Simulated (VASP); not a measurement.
Runs of VASP 6.6.1 on W. The structure is that of space group R-3m (No. 166), or close to it. The cells are those of the table. 

```tsv
cell	further INCAR settings	gap on the mesh (eV)	pressure (GPa)
a = 2.862 Å, angles 111.2°, 1 atom	ALGO = Fast; EDIFF = 1e-07; NBANDS = 13	none	(a)
a = 2.736 Å, angles 107.5°, 1 atom	ALGO = Fast; EDIFF = 1e-07; NBANDS = 13	none	-20.8
a = 2.708 Å, angles 107.5°, 1 atom	ALGO = Fast; EDIFF = 1e-06; NBANDS = 13	none	-13.2
a = 2.835 Å, angles 111.2°, 1 atom	ALGO = Fast; EDIFF = 1e-06; NBANDS = 13	none	-12.3
```

Alike in all rows: task single point; level LDA; potentials or basis VASP PAW LDA potentials, release 64 (W_sv); no spin polarisation; k mesh 20 × 20 × 20; cutoff (eV) 520; smearing gaussian 0.15 eV.

Q: Fill in the values left out.

A: (a) -20.0.

Caveats: the cell stands under tension; spin-orbit coupling is left out, which moves the levels of the heavy elements.

A k mesh can miss the band edges, and the runs leave out spin-orbit coupling on W.

A gap of «none» marks levels without a gap at the run's occupations.

Cost: 4 timed runs behind this (LDA single point) took 72 s to 2 min of wall time each, on one MPI rank of AMD EPYC 9R45 (Zen 5). Launch command: `mpirun -np 1 vasp_std > vasp.out`. The hosts were shared with other jobs, which can slow a run.
